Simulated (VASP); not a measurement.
## AlGaAs2: single point with PBE

The system is AlGaAs2.

```
Al As Ga
1.0
     8.13563    0.00000    0.00000
     0.00000    8.13563    0.00000
     0.00000    0.00000    5.73606
Al As Ga
4 8 4
Cartesian
  -0.0501 -0.0150 0.0370
  -0.0335 3.8731 -0.0069
  4.0904 0.0311 -0.0199
  4.1945 4.1422 0.0421
  0.0898 1.9397 1.4902
  1.9341 0.1087 4.3257
  -0.0553 6.0278 1.4622
  2.0202 3.9736 4.3067
  4.0087 2.1094 1.3983
  6.2686 0.0202 4.2289
  4.0296 6.0419 1.4165
  6.1588 4.1591 4.2170
  2.0738 2.0303 2.8719
  2.1564 6.2224 2.6980
  6.0948 1.9982 2.9179
  6.0424 6.0714 2.8861
```

| Property | Result |
| --- | --- |
| Program | VASP 6.6.1 |
| Task | single point |
| Functional | PBE |
| Potentials or basis | VASP PAW PBE potentials, release 64 (Al, As, Ga_d) |
| Cutoff | 520 eV |
| k mesh | 2 × 2 × 2 |
| Occupations | fermi-dirac, width 0.086 eV |
| Spin | no spin polarisation |
| Dipole correction | no |
| Further INCAR settings | LREAL = Auto; ALGO = Normal; EDIFF = 1e-06; NBANDS = 66 |

```
Pressure               : 0.6 GPa
Largest force          : 3.031 eV/Å
Band gap on the k mesh : 0.61 eV
```

Forces on the atoms (eV/Å):
```
Al   0.457 -0.591  0.494
Al   0.483  0.964  0.064
Al   0.080  0.098 -0.379
Al  -0.763 -1.006 -1.319
As  -1.056  0.172 -0.188
As   1.115 -1.125 -0.096
As   0.334 -0.103 -0.746
As   0.615  1.290  0.187
As   1.029 -0.653  0.167
As  -1.640 -0.536  0.688
As   1.528  1.298 -0.607
As  -0.313 -1.361  1.182
Ga   0.125  0.283  0.185
Ga  -2.254 -0.434  1.980
Ga  -0.145  0.719 -0.929
Ga   0.405  0.983 -0.685
```

Stress tensor (GPa, compression positive):
```
 0.42 -0.13 -0.45
-0.13  1.26 -0.36
-0.45 -0.36  0.22
```

Levels at points of the mesh, in eV from the valence-band top:
| k point | band 49 | band 50 | band 51 | band 52 | band 53 | band 54 | band 55 | band 56 |
| --- | --- | --- | --- | --- | --- | --- | --- | --- |
| (0.00, 0.00, 0.00) | -0.93 | -0.13 | -0.04 | 0.00 | 0.61 | 1.11 | 1.33 | 1.34 |
| (0.50, 0.00, 0.00) | -1.31 | -1.06 | -0.58 | -0.05 | 1.54 | 1.96 | 2.21 | 2.40 |
| (0.00, 0.50, 0.00) | -1.21 | -1.08 | -0.39 | -0.18 | 1.63 | 1.84 | 2.26 | 2.31 |
| (0.50, 0.50, 0.00) | -1.40 | -1.28 | -1.25 | -1.04 | 1.85 | 1.97 | 2.02 | 2.33 |
| (0.00, 0.00, 0.50) | -0.94 | -0.86 | -0.77 | -0.56 | 0.74 | 0.85 | 1.55 | 1.70 |
| (0.50, 0.00, 0.50) | -1.34 | -1.29 | -1.19 | -0.74 | 1.76 | 2.17 | 2.37 | 2.56 |
| (0.00, 0.50, 0.50) | -1.28 | -1.15 | -1.12 | -0.98 | 1.85 | 2.06 | 2.51 | 2.65 |
| (0.50, 0.50, 0.50) | -1.02 | -0.97 | -0.79 | -0.62 | 2.25 | 2.46 | 2.53 | 2.66 |

It took 4.5 min on 1 thread of Intel(R) Xeon(R) Platinum 8259CL CPU @ 2.50GHz (Skylake/Cascade Lake), with other jobs on the host, peak memory 0.51 GiB.

Caveat: the k points lie up to 0.55 Å⁻¹ apart; the atoms stand as in a frame of molecular dynamics; forces of over 1 eV/Å act on the atoms, so gaps and moduli don't describe the material at rest. A k mesh can miss the band edges.
